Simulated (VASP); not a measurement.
Runs of VASP 6.6.1 on Co. The structure is that of space group P6_3/mmc (No. 194), or close to it. The cells are those of the table. 

```csv
task,level,cell,k mesh,smearing,gap on the mesh (eV),pressure (GPa),moment (μB)
electric field gradients,r2SCAN,"a = 2.505, b = 2.505, c = 4.089 Å, angles 90.0, 90.0, 120.0°, 2 atoms",21 × 21 × 11,fermi-dirac 0.05 eV,none,(a),3.50
electric field gradients,PBE,"a = 2.505, b = 2.505, c = 4.089 Å, angles 90.0, 90.0, 120.0°, 2 atoms",20 × 20 × 11,fermi-dirac 0.02 eV,none,-5.4,3.23
single point,PBE,"a = 2.489, b = 2.489, c = 4.062 Å, angles 90.0, 90.0, 120.0°, 2 atoms",21 × 21 × 11,fermi-dirac 0.05 eV,none,-1.4,3.20
electric field gradients,PBEsol,"a = 2.505, b = 2.505, c = 4.089 Å, angles 90.0, 90.0, 120.0°, 2 atoms",21 × 21 × 11,fermi-dirac 0.05 eV,none,-14.9,3.24
single point,PBE,"a = 2.505, b = 2.505, c = 4.130 Å, angles 90.0, 90.0, 120.0°, 2 atoms",21 × 21 × 11,fermi-dirac 0.05 eV,none,-7.0,(b)
```

Alike in all rows: potentials or basis VASP PAW PBE potentials, release 64 (Co); spin collinear, ferromagnetic start; cutoff (eV) 520.

**Question.** Fill in the values left out.

**Answer.** (a) -9.7; (b) 3.27.

Caveats: the cell stands under tension (at least some runs); the PAW data sets were made with another functional, which shifts forces and pressure a little (at least some runs).

A gap of «none» marks levels without a gap at the run's occupations.

Time and hardware: 5 timed runs behind this (inputs of 2 atoms) took 3.2 to 21 min of wall time each (median 4.2 min), on one MPI rank of various AMD EPYC and Intel Xeon processors. Launch command: `mpirun -np 1 vasp_std > vasp.out`. The hosts were shared with other jobs, which can slow a run.
